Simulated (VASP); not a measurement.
Here is a VASP 6.6.1 calculation.

File INCAR:

```
PREC = Accurate
ENCUT = 520
EDIFF = 1E-6
ISMEAR = 0
SIGMA = 0.1
LREAL = False
LASPH = True
NELM = 60
ALGO = Fast
ISIF = 2
LWAVE = False
LCHARG = False
GGA = PE
NBANDS = 27
```

File KPOINTS:

```
Automatic mesh
0
Gamma
  4 4 4
```

File POSCAR:

```
Ba2CdB2
1.0
    3.2257548400     -3.7773138000      0.0000000000
    3.2257548400      3.7773138000      0.0000000000
    0.0000000000      0.0000000000      5.2636321100
Ba Cd B
2 1 2
Direct
    0.5000000000      0.5000000000      0.0000000000
    0.0000000000      0.0000000000      0.5000000000
    0.5000000000      0.5000000000      0.5000000000
    0.2900963500      0.7099036500      0.5000000000
    0.7099036500      0.2900963500      0.5000000000
```

Potentials or basis: VASP PAW PBE potentials, release 64 (Ba_sv, Cd, B).

The run is started by

```bash
$ cat potpaw_PBE.64/Ba_sv/POTCAR potpaw_PBE.64/Cd/POTCAR potpaw_PBE.64/B/POTCAR > POTCAR
$ mpirun -np 1 vasp_std > vasp.out
```

Problem. What does it give for the pressure?

Solution. 44.7 GPa.

Problem. Predict the band gap on the k mesh.

Solution. Zero (bands 19 and 20 overlap by 0.67 eV).

Problem. Estimate the largest force.

Solution. 17.584 eV/Å.

Forces in eV/Å, atoms in the order of the input:
```
Ba    0.000   0.000   0.000
Ba    0.000   0.000   0.000
Cd    0.000   0.000   0.000
B     0.000  17.584   0.000
B     0.000 -17.584   0.000
```

Caveat: atoms lie so close that the PAW spheres overlap strongly, which falsifies energies and pressures; the stress differs along the axes, from 5 to 96 GPa; spin-orbit coupling is left out, which moves the levels of the heavy elements; forces of over 1 eV/Å act on the atoms, so gaps and moduli don't describe the material at rest.

The PBE single point behind this (5 atoms in its input) took 2.5 min (wall time) on one MPI rank of virtual AMD Turin. The host was shared with other jobs.
